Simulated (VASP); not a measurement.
Si2Ni (fluorite type), 3 atoms in the cell. It takes space group Fm-3m (No. 225, cubic). Conventional cell: a = 4.642 Å, b = 4.642 Å, c = 4.642 Å, α = 90.00°, β = 90.00°, γ = 90.00°. Ni (site symmetry m-3m) has 8 Si at 2.01 Å within 2.7 Å. Within 2.7 Å of Si (site symmetry -43m) lie 4 Ni at 2.01 Å and 6 Si at 2.32 Å. 

```yaml
Program: VASP 6.6.1
Task: single point
Functional: PBE
Potentials_or_basis: VASP PAW PBE potentials, release 64 (Ni, Si)
Cutoff: 520 eV
k_mesh: 10 × 10 × 10
Occupations: fermi-dirac, width 0.05 eV
Spin: no spin polarisation
Dipole_correction: no
k_mesh_for_the_DOS: 15 × 15 × 15
Occupations_for_the_DOS: tetrahedron
Further_INCAR_settings: ALGO = Normal; EDIFF = 1e-06; NBANDS = 16
```

Potentials or basis: VASP PAW PBE potentials, release 64 (Ni, Si).

Run with:

```sh
$ cat potpaw_PBE.64/Ni/POTCAR potpaw_PBE.64/Si/POTCAR > POTCAR
$ cp INCAR.step1 INCAR
$ cp KPOINTS.step1 KPOINTS
$ mpirun -np 1 vasp_std > vasp.out
$ cp INCAR.step2 INCAR
$ cp KPOINTS.step2 KPOINTS
$ mpirun -np 1 vasp_std > vasp.out
```

Hardware: 1 thread of Intel Xeon 8481C (shared host).

Question: How long does it take, and how much memory?

Answer: Wall time 30 s on 1 thread of Intel Xeon 8481C, with other jobs on the host, peak memory 0.17 GiB. Counts: k points 120.
